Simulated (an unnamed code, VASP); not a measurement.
## VN: VASP beside the unnamed code

```xyz
2
Lattice="0.0000 2.0213 2.0213 2.0213 0.0000 2.0213 2.0213 2.0213 0.0000" Properties=species:S:1:pos:R:3 pbc="T T T"
V     0.0000    0.0000    0.0000
N     2.0213    2.0213    2.0213
```

Alike in both runs: functional LDA; k mesh 18 × 18 × 18; occupations gaussian, width 0.1 eV; no spin polarisation.

The unnamed code relaxed the structure, and its values are those at the end. VASP's run is a single point on that final structure, the one shown.

|  | VASP | unnamed code |
| --- | --- | --- |
| version | VASP 6.6.1 | unnamed code |
| potentials or method | VASP PAW LDA potentials, release 64 (V_sv, N_h) | scalar-relativistic, plane waves, PAW |
| plane-wave cutoff (eV) | 1330 | 420 |
| valence electrons in the cell | 18 | 18 |

VASP gave:

| Quantity | Value |
| --- | --- |
| gap on the k mesh at the Fermi level (eV) | none |
| pressure (GPa) | 1.1 |

Which values does the unnamed code return?

gap on the k mesh at the Fermi level (eV): none; pressure (GPa): 0.0.

The unnamed code warns that its potentials were made for another functional, while VASP's fit it. LDA's correlation is that of Perdew and Zunger in VASP and of Perdew and Wang (1992) in the unnamed code. A gap of «none» marks a metal or a gap that the smearing closes.

Cost of the runs:

- unnamed code: 2 s of wall time on 4 threads of an Intel Xeon 6975P-C (Granite Rapids), started by `dft run input.yaml --threads 4 --pin off --max-ram 11264MiB --backend cpu --events-out ev --progress --plain --runs-dir out`.

Each time is that of a single run on a shared host, so it is rough. The unnamed code's time covers its whole relaxation, of 4 steps. The unnamed code was a development build.
